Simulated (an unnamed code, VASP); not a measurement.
**Two plane-wave programs on Sc**

The input INCAR:

```
SYSTEM = Sc
ALGO = Normal ; EDIFF = 1E-6
ENCUT = 520 ; GGA = RP
ISIF = 2 ; ISMEAR = -1
LASPH = .True. ; LCHARG = .False.
LREAL = .False. ; LWAVE = .False.
NBANDS = 30 ; NELM = 60
PREC = Accurate ; SIGMA = 0.1
```

File KPOINTS:

```
k-points
0
Gamma
  12 12 4
  0 0 0
```

POSCAR

```
Sc
1.0
    3.4251673121      0.0000000000      0.0000000000
   -1.7125836561      2.9662819045      0.0000000000
    0.0000000000      0.0000000000     10.9450120873
Sc
4
Direct
    1.0000000000      1.0000000000      0.0000000000
    1.0000000000      1.0000000000      0.5000000000
    0.3333333333      0.6666666667      0.2500000000
    0.6666666667      0.3333333333      0.7500000000
```

Input for the unnamed code:

```yaml
crystal:
  lattice:
    - [3.4251673121, 0.0, 0.0]
    - [-1.7125836561, 2.9662819045, 0.0]
    - [0.0, 0.0, 10.9450120873]
  atoms:
    - { symbol: Sc, position: [1.0, 1.0, 0.0] }
    - { symbol: Sc, position: [1.0, 1.0, 0.5] }
    - { symbol: Sc, position: [0.3333333333, 0.6666666667, 0.25] }
    - { symbol: Sc, position: [0.6666666667, 0.3333333333, 0.75] }
hamiltonian:
  xc: rpbe
  pseudopotentials:
    kind: paw
    paw:
      Sc: "pseudopotentials/Sc.paw"
basis:
  ecutwfc: 420
  fft_grid_basis: typed
kpoints:
  mp_grid: { grid: [12, 12, 4], shift: [0, 0, 0] }
magnetization:
  spin_polarized: false
scf:
  occupations: { method: fermi_dirac, width: 0.1 }
  lower_state_search: "off"
output:
  stress: true
```

Alike in both runs: task single point; functional RPBE; k mesh 12 × 12 × 4; occupations fermi-dirac, width 0.1 eV; no spin polarisation.

|  | VASP | unnamed code |
| --- | --- | --- |
| version | VASP 6.6.1 | unnamed code |
| potentials or method | VASP PAW PBE potentials, release 64 (Sc_sv) | plane waves (420 eV) with PAW, scalar-relativistic |
| plane-wave cutoff (eV) | 520 | 420 |
| valence electrons in the cell | 44 | 44 |

|  | VASP | unnamed code | unnamed code less VASP |
| --- | --- | --- | --- |
| pressure (GPa) | -3.3 | -3.3 | -0.02 |

VASP's potentials were made for PBE, not for RPBE. The functional is the same, so the differences come from potentials, cutoffs and numerics.
